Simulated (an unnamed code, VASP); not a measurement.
One calculation of Ru, two programs

```xyz
2
Lattice="0.0000 2.7477 2.7477 2.7477 0.0000 2.7477 2.7477 2.7477 0.0000" Properties=species:S:1:pos:R:3 pbc="T T T"
Ru    0.6869    0.6869    0.6869
Ru    4.8084    4.8084    4.8084
```

Alike in both runs: task single point; functional LDA; k mesh 11 × 11 × 11; occupations fermi-dirac, width 0.1 eV; no spin polarisation.

|  | VASP | unnamed code |
| --- | --- | --- |
| version | VASP 6.6.1 | unnamed code |
| potentials or method | VASP PAW LDA potentials, release 64 (Ru_pv), cutoff 520 eV | plane waves (420 eV) with PAW, scalar-relativistic |
| valence electrons in the cell | 28 | 32 |

The unnamed code gave:

| Quantity | Value |
| --- | --- |
| pressure (GPa) | -12.4 |

Estimate VASP's values.

pressure (GPa): -11.8.

LDA's correlation is that of Perdew and Zunger in VASP and of Perdew and Wang (1992) in the unnamed code. VASP's potentials hold 28 valence electrons a cell and the unnamed code's 32, so a difference there can come from the potentials and not from the codes.
